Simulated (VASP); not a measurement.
# AlRu: single point with PBE

Crystal: AlRu.

```
CELL_PARAMETERS angstrom
3.00344 0.00000 0.00000
0.00000 3.00344 0.00000
0.00000 0.00000 3.00344
ATOMIC_POSITIONS crystal
Al 0.00000 0.00000 0.00000
Ru 0.50000 0.50000 0.50000
```

```json
{"Program": "VASP 6.6.1", "Task": "single point", "Functional": "PBE", "Potentials or basis": "VASP PAW PBE potentials, release 64 (Al, Ru_pv)", "Cutoff": "500 eV", "k mesh": "13 × 13 × 13", "Occupations": "methfessel-paxton, width 0.1 eV", "Spin": "no spin polarisation", "Dipole correction": "no", "Further INCAR settings": "ALGO = Normal; EDIFF = 1e-06; NBANDS = 16"}
```

```json
{"Pressure": "0.0 GPa", "Band gap on the k mesh": "zero (an odd number of electrons rules out a gap without spin polarisation)"}
```

Levels at points of the mesh, in eV from the Fermi level:
| k point | band 7 | band 8 | band 9 | band 10 | band 11 | band 12 |
| --- | --- | --- | --- | --- | --- | --- |
| (0.00, 0.00, 0.00) | 0.15 | 0.15 | 0.15 | 5.99 | 5.99 | 5.99 |

It took 46 s on 1 thread of Intel Xeon 8259CL, with other jobs on the host, peak memory 0.13 GiB.
